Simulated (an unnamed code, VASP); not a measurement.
# Al2O3: VASP beside the unnamed code

```
Al O
1.0
     1.50084    0.86651    5.76671
    -1.50084    0.86651    5.76671
     0.00000   -1.73302    5.76671
Al O
2 3
Cartesian
  -0.2000 0.0000 13.9623
  -0.2000 0.0000 5.3066
  0.0000 0.0000 16.8128
  0.0000 0.0000 7.2293
  0.0000 0.0000 3.3475
```

Change from the starting cell: all Al atoms moved -0.200 Å, as atom 1 along Cartesian [1 0 0].

Alike in both runs: task single point; functional LDA; k mesh 9 × 9 × 9; occupations gaussian, width 0.05 eV; no spin polarisation.

```csv
,VASP,unnamed code
version,VASP 6.6.1,unnamed code
potentials or method,"VASP PAW LDA potentials, release 64 (Al, O)","scalar-relativistic, plane waves, PAW"
plane-wave cutoff (eV),520,420
valence electrons in the cell,24,24
```

VASP gave:

- gap on the k mesh at the Fermi level (eV): 4.17
- least direct gap on the mesh (eV): 4.17
- pressure (GPa): 4.5
- traceless stress, the component that is largest in VASP (GPa): -15.16
- rms of the force components (eV/Å): 2.422

**Question.** Which values does the unnamed code return?

**Answer.** gap on the k mesh at the Fermi level (eV): 4.17; least direct gap on the mesh (eV): 4.17; pressure (GPa): 3.4; traceless stress, the component that is largest in VASP (GPa): -14.39; rms of the force components (eV/Å): 2.334.

LDA's correlation is that of Perdew and Zunger in VASP and of Perdew and Wang (1992) in the unnamed code. Atom by atom the forces differ by 0.088 eV/Å (rms over components).
